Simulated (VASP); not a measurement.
# BaPt4I (Cmmm) in VASP: single point with PBE

Aim: the single point of BaPt4I with PBE.

Everything below comes from runs of VASP 6.6.1. Logs are shortened: lines on timing, memory, paths and dates and some standing lists are left out, and cuts for length are marked.

## Step 1: The cell of the first run

The structure is orthorhombic, space group Cmmm (No. 65). The conventional cell has a = 5.750 Å, b = 5.807 Å, c = 10.043 Å, α = 90.00°, β = 90.00°, γ = 90.00°. Within 4.1 Å of Ba (site symmetry mmm) lie 8 Pt at 3.14 to 3.17 Å and 4 Ba at 4.09 Å. Pt (site symmetry mm2) has 2 Pt at 2.48 to 2.54 Å and 4 Ba at 3.14 to 3.17 Å within 3.3 Å. Pt (site symmetry mm2) has 2 Pt at 2.48 to 2.54 Å and 4 I at 3.14 to 3.17 Å within 3.3 Å. I (site symmetry mmm) has 8 Pt at 3.14 to 3.17 Å and 4 I at 4.09 Å within 4.1 Å.

The cell was generated, and may not be a known phase.

## Step 2: Single point, PBE

File INCAR:

```
  PREC = Accurate
  ENCUT = 500
  EDIFF = 1E-6
  ISMEAR = 0
  SIGMA = 0.2
  LREAL = F
  LASPH = T
  NELM = 120
  ALGO = Normal
  ISIF = 2
  LWAVE = F
  LCHARG = T
  GGA = PE
  LELF = T
  LVHAR = T
  NBANDS = 38
  GGA_COMPAT = F
```

File KPOINTS:

```
regular mesh
0
Gamma
  3 3 3
```

File POSCAR:

```
BaPt4I
1.0
    2.8751714314     -2.9037307043      0.0000000000
    2.8751714314      2.9037307043      0.0000000000
    0.0000000000      0.0000000000     10.0427269678
Ba Pt I
1 4 1
Direct
    0.0000000000      0.0000000000      0.0000000000
    0.5000000000      0.5000000000      0.1263824411
    0.5000000000      0.5000000000      0.8736175589
    0.5000000000      0.5000000000      0.3732938576
    0.5000000000      0.5000000000      0.6267061424
    0.0000000000      0.0000000000      0.5000000000
```

Potentials or basis: VASP PAW PBE potentials, release 64 (Ba_sv, Pt, I).

Started as:

```sh
$ cat potpaw_PBE.64/Ba_sv/POTCAR potpaw_PBE.64/Pt/POTCAR potpaw_PBE.64/I/POTCAR > POTCAR
$ mpirun -np 1 vasp_std > vasp.out
```

OUTCAR:

```text
PREC = Accurate
   ENCUT = 500
   EDIFF = 1E-6
   ISMEAR = 0
   LREAL = F
   LASPH = T
   NELM = 120
   ISIF = 2
   GGA = PE

 ion  position               nearest neighbor table
   1  0.000  0.000  0.000-   2 3.14   3 3.14   2 3.14   3 3.14   2 3.17   3 3.17   2 3.17   3 3.17

   2  0.500  0.500  0.126-   4 2.48   3 2.54   1 3.14   1 3.14   1 3.17   1 3.17
   3  0.500  0.500  0.874-   5 2.48   2 2.54   1 3.14   1 3.14   1 3.17   1 3.17
   4  0.500  0.500  0.373-   2 2.48   5 2.54   6 3.14   6 3.14   6 3.17   6 3.17
   5  0.500  0.500  0.627-   3 2.48   4 2.54   6 3.14   6 3.14   6 3.17   6 3.17
   6  0.000  0.000  0.500-   4 3.14   5 3.14   4 3.14   5 3.14   4 3.17   5 3.17   4 3.17   5 3.17

  LATTYP: Found a base centered orthorhombic cell.
 ALAT       =     5.7503428628
 B/A-ratio  =     1.0099330678
 C/A-ratio  =     1.7464570735

  Lattice vectors:

 A1 = (   2.8751714314,  -2.9037307043,   0.0000000000)
 A2 = (   2.8751714314,   2.9037307043,   0.0000000000)
 A3 = (   0.0000000000,   0.0000000000,  10.0427269678)

Analysis of symmetry for initial positions (statically):
=====================================================================
 Subroutine PRICEL returns:
 Original cell was already a primitive cell.

 Routine SETGRP: Setting up the symmetry group for a
 base centered orthorhombic supercell.

 Subroutine GETGRP returns: Found  8 space group operations
 (whereof  8 operations were pure point group operations)
 out of a pool of  8 trial point group operations.

The static configuration has the point symmetry D_2h.

Analysis of symmetry for dynamics (positions and initial velocities):
=====================================================================
 Subroutine PRICEL returns:
 Original cell was already a primitive cell.

 Routine SETGRP: Setting up the symmetry group for a
 base centered orthorhombic supercell.

 Subroutine GETGRP returns: Found  8 space group operations
 (whereof  8 operations were pure point group operations)
 out of a pool of  8 trial point group operations.

The dynamic configuration has the point symmetry D_2h.

 Subroutine INISYM returns: Found  8 space group operations
 (whereof  8 operations are pure point group operations),
 and found     1 'primitive' translations

----------------------------------------------------------------------------------------

                                     Primitive cell

  volume of cell :     167.6879

  direct lattice vectors                    reciprocal lattice vectors
     2.875171431 -2.903730704  0.000000000     0.173902674 -0.172192276  0.000000000
     2.875171431  2.903730704  0.000000000     0.173902674  0.172192276  0.000000000
     0.000000000  0.000000000 10.042726968     0.000000000  0.000000000  0.099574548

  length of vectors
     4.086350788  4.086350788 10.042726968     0.244729075  0.244729075  0.099574548

  position of ions in fractional coordinates (direct lattice)
     0.000000000  0.000000000  0.000000000
     0.500000000  0.500000000  0.126382441
     0.500000000  0.500000000  0.873617559
     0.500000000  0.500000000  0.373293858
     0.500000000  0.500000000  0.626706142
     0.000000000  0.000000000  0.500000000

  ion indices of the primitive-cell ions
   primitive index   ion index
                 1           1
                 2           2
                 3           3
                 4           4
                 5           5
                 6           6

----------------------------------------------------------------------------------------

 KPOINTS: regular mesh

Automatic generation of k-mesh.
 Grid dimensions read from file:
 generate k-points for:    3    3    3

 Generating k-lattice:

  Cartesian coordinates                     Fractional coordinates (reciprocal lattice)
     0.057967558 -0.057397425  0.000000000     0.333333333  0.000000000  0.000000000
     0.057967558  0.057397425  0.000000000     0.000000000  0.333333333  0.000000000
     0.000000000  0.000000000  0.033191516     0.000000000  0.000000000  0.333333333

  Length of vectors
     0.081576358  0.081576358  0.033191516

  Shift w.r.t. Gamma in fractional coordinates (k-lattice)
     0.000000000  0.000000000  0.000000000

 Subroutine IBZKPT returns following result:
 ===========================================

 Found      8 irreducible k-points:

 Following reciprocal coordinates:
            Coordinates               Weight
  0.000000  0.000000  0.000000      1.000000
  0.333333  0.000000  0.000000      4.000000
  0.333333  0.333333  0.000000      2.000000
 -0.333333  0.333333  0.000000      2.000000
  0.000000  0.000000  0.333333      2.000000
  0.333333  0.000000  0.333333      8.000000
  0.333333  0.333333  0.333333      4.000000
 -0.333333  0.333333  0.333333      4.000000
   k-points           NKPTS =      8   k-points in BZ     NKDIM =      8   number of bands    NBANDS=     38
   number of dos      NEDOS =    301   number of ions     NIONS =      6
   total plane-waves  NPLWV =  72000
   dimension x,y,z NGX =    30 NGY =   30 NGZ =   80
   dimension x,y,z NGXF=    60 NGYF=   60 NGZF=  160
   ions per type =               1   4   1
   NGX,Y,Z   is equivalent  to a cutoff of  12.20, 12.20, 13.24 a.u.
   NGXF,Y,Z  is equivalent  to a cutoff of  24.41, 24.41, 26.49 a.u.
 SYSTEM =  unknown system
   PREC   = accura    normal or accurate (medium, high low for compatibility)
   ISTART =      0    job   : 0-new  1-cont  2-samecut
   ICHARG =      2    charge: 1-file 2-atom 10-const
   ISPIN  =      1    spin polarized calculation?
   LNONCOLLINEAR =      F non collinear calculations
   LSORBIT =      F    spin-orbit coupling
   LASPH  =      T    aspherical Exc in radial PAW
   ENCUT  =  500.0 eV  36.75 Ry    6.06 a.u.   7.45  7.45 18.31*2*pi/ulx,y,z
   NELM   =    120;   NELMIN=  2; NELMDL= -5     # of ELM steps
   EDIFF  = 0.1E-05   stopping-criterion for ELM
   LREAL  =      F    real-space projection
   EDIFFG = 0.1E-04   stopping-criterion for IOM
   NSW    =      0    number of steps for IOM
   IBRION =     -1    ionic relax: 0-MD 1-quasi-New 2-CG
   NFREE  =      0    steps in history (QN), initial steepest desc. (CG)
   ISIF   =      2    stress and relaxation
   ISYM   =      2    0-nonsym 1-usesym 2-fastsym
   POTIM  = 0.5000    time-step for ionic-motion
   TEBEG  =    0.0;   TEEND  =   0.0 temperature during run
   PSTRESS=    0.0 pullay stress
   NELECT =      57.0000    total number of electrons
   NUPDOWN=      -1.0000    fix difference up-down
   EMIN   =  10.00;   EMAX   =-10.00  energy-range for DOS
   EFERMI =   0.00;   METHOD = LEGACY
   ISMEAR =     0;   SIGMA  =   0.20  broadening in eV -4-tet -1-fermi 0-gaus
   EFERMI_NEDOS =   21; number of points for ismear=-14 and -15
   IALGO  =     38    algorithm
   IMIX   =      4    mixing-type and parameters
     AMIX     =   0.40;   BMIX     =  1.00
     AMIX_MAG =   1.60;   BMIX_MAG =  1.00
  volume/ion in A,a.u.               =      27.95       188.60
  Fermi-wavevector in a.u.,A,eV,Ry     =   1.142525  2.159060 17.760560  1.305364
  Thomas-Fermi vector in A             =   2.279223
   LORBIT       =      0    0 simple, 1 ext, 2 COOP (PROOUT), +10 PAW based schemes
   GGA     = PE    functional components
   LHFCALC =     F    Hartree Fock is set to
   AEXX    =    0.0000 exact exchange contribution
   IVDW    =     0    specifies the selected vdW correction
   LEPSILON=     F    determine dielectric tensor
   LRPA    =     F    only Hartree local field effects (RPA)
 non-spin polarized calculation
 Gauss-broadening in eV      SIGMA  =   0.20
  energy-cutoff  :      500.00
  volume of cell :      167.69
 maximum number of plane-waves:      4289
 NGX is ok and might be reduce to    30

 number of electron      56.9999989 magnetization

 Free energy of the ion-electron system (eV)
  ---------------------------------------------------
  ext. energy  EPLUGINS =         0.00000000
  ---------------------------------------------------
  free energy    TOTEN  =       -24.98618922 eV

  energy without entropy =      -24.82699741  energy(sigma->0) =      -24.90659331

 E-fermi :   4.3425     XC(G=0):  -9.8220

 val. band max:        4.3220531746   @ k =   0.3333   0.3333   0.0000
 cond. band min:       4.3780652028   @ k =  -0.3333   0.3333   0.0000
 fundamental gap:      0.0560120282
 Fermi energy:         4.3425243188

 k-point     1 :       0.0000    0.0000    0.0000
  band No.  band energies     occupation
      1     -22.1372      2.00000
      2      -9.4295      2.00000
      3      -7.5633      2.00000
      4      -7.2917      2.00000
      5      -7.2631      2.00000
      6      -1.6083      2.00000
[... 30 lines left out ...]
     37      11.0639      0.00000
     38      11.1567      0.00000

 k-point     2 :       0.3333    0.0000    0.0000
  band No.  band energies     occupation
      1     -22.0970      2.00000
      2      -9.1619      2.00000
      3      -7.8794      2.00000
      4      -7.4412      2.00000
      5      -7.2631      2.00000
      6      -1.8813      2.00000
[... 30 lines left out ...]
     37       9.9598      0.00000
     38      10.4550      0.00000

 k-point     3 :       0.3333    0.3333    0.0000
  band No.  band energies     occupation
      1     -22.0639      2.00000
      2      -8.9697      2.00000
      3      -7.8026      2.00000
      4      -7.7200      2.00000
      5      -7.3997      2.00000
      6      -1.7154      2.00000
[... 30 lines left out ...]
     37       9.3166      0.00000
     38       9.5076      0.00000

 k-point     4 :      -0.3333    0.3333    0.0000
  band No.  band energies     occupation
      1     -22.0642      2.00000
      2      -8.9736      2.00000
      3      -7.7811      2.00000
      4      -7.7352      2.00000
      5      -7.4032      2.00000
      6      -1.6957      2.00000
[... 30 lines left out ...]
     37       9.3304      0.00000
     38       9.5581      0.00000

 k-point     5 :       0.0000    0.0000    0.3333
  band No.  band energies     occupation
      1     -22.1372      2.00000
      2      -9.4297      2.00000
      3      -7.5622      2.00000
      4      -7.2917      2.00000
      5      -7.2631      2.00000
      6      -1.2865      2.00000
[... 30 lines left out ...]
     37      10.7690      0.00000
     38      10.7741      0.00000

 k-point     6 :       0.3333    0.0000    0.3333
  band No.  band energies     occupation
      1     -22.0970      2.00000
      2      -9.1620      2.00000
      3      -7.8792      2.00000
      4      -7.4406      2.00000
      5      -7.2631      2.00000
      6      -1.6935      2.00000
[... 30 lines left out ...]
     37       9.9265      0.00000
     38      10.3753      0.00000

 k-point     7 :       0.3333    0.3333    0.3333
  band No.  band energies     occupation
      1     -22.0639      2.00000
      2      -8.9699      2.00000
      3      -7.8024      2.00000
      4      -7.7200      2.00000
      5      -7.3992      2.00000
      6      -1.4447      2.00000
[... 30 lines left out ...]
     37       9.4835      0.00000
     38       9.4997      0.00000

 k-point     8 :      -0.3333    0.3333    0.3333
  band No.  band energies     occupation
      1     -22.0642      2.00000
      2      -8.9738      2.00000
      3      -7.7810      2.00000
      4      -7.7352      2.00000
      5      -7.4027      2.00000
      6      -1.4117      2.00000
[... 30 lines left out ...]
     37       9.4614      0.00000
     38       9.5316      0.00000

------------------------ aborting loop because EDIFF is reached ----------------------------------------

  FORCE on cell =-STRESS in cart. coord.  units (eV):
  Direction    XX          YY          ZZ          XY          YZ          ZX
  --------------------------------------------------------------------------------------
  -------------------------------------------------------------------------------------
  Total        0.6676267      0.4384925     -0.1571564      0.0000000      0.0000000      0.0000000
  in kB        6.3788523      4.1895848     -1.5015543      0.0000000      0.0000000      0.0000000
  external PRESSURE =       3.0222943 kB  Pullay stress =       0.0000000 kB

 VOLUME and BASIS-vectors are now :
 -----------------------------------------------------------------------------
  energy-cutoff  :      500.00
  volume of cell :      167.69
      direct lattice vectors                 reciprocal lattice vectors
     2.875171431 -2.903730704  0.000000000     0.173902674 -0.172192276  0.000000000
     2.875171431  2.903730704  0.000000000     0.173902674  0.172192276  0.000000000
     0.000000000  0.000000000 10.042726968     0.000000000  0.000000000  0.099574548

 POSITION                                       TOTAL-FORCE (eV/Angst)
 -----------------------------------------------------------------------------------
      0.00000      0.00000      0.00000        -0.000000      0.000000      0.000000
      2.87517      0.00000      1.26922        -0.000000      0.000000      0.154837
      2.87517      0.00000      8.77350         0.000000      0.000000     -0.154837
      2.87517      0.00000      3.74889        -0.000000      0.000000     -0.010032
      2.87517      0.00000      6.29384        -0.000000      0.000000      0.010032
      0.00000      0.00000      5.02136        -0.000000      0.000000      0.000000
 -----------------------------------------------------------------------------------
    total drift:                                0.000000      0.000000     -0.000000

  FREE ENERGIE OF THE ION-ELECTRON SYSTEM (eV)
  ---------------------------------------------------
  free  energy   TOTEN  =       -24.9861892208 eV

  energy  without entropy=      -24.8269974067  energy(sigma->0) =      -24.90659331
```

Run time: 82 s. Hardware: 1 thread of Intel Xeon (Emerald Rapids), shared host; peak memory 0.27 GiB.

Results:

| Property | Result |
| --- | --- |
| Free energy | -24.9862 eV |
| Pressure | 0.3 GPa |
| Largest force | 0.155 eV/Å |
| Band gap on the k mesh | zero (an odd number of electrons rules out a gap without spin polarisation) |

Forces on the atoms (eV/Å):
```
Ba   0.000  0.000  0.000
Pt   0.000  0.000  0.155
Pt   0.000  0.000 -0.155
Pt   0.000  0.000 -0.010
Pt   0.000  0.000  0.010
I    0.000  0.000  0.000
```

Stress tensor (GPa, compression positive):
```
 0.64  0.00  0.00
 0.00  0.42  0.00
 0.00  0.00 -0.15
```

Caveat: the k points lie up to 0.51 Å⁻¹ apart, too coarse for converged energies and pressures of a metal; spin-orbit coupling is left out, which moves the levels of the heavy elements.

The gap in the log of VASP goes by the Fermi energy; the results here count the filled bands.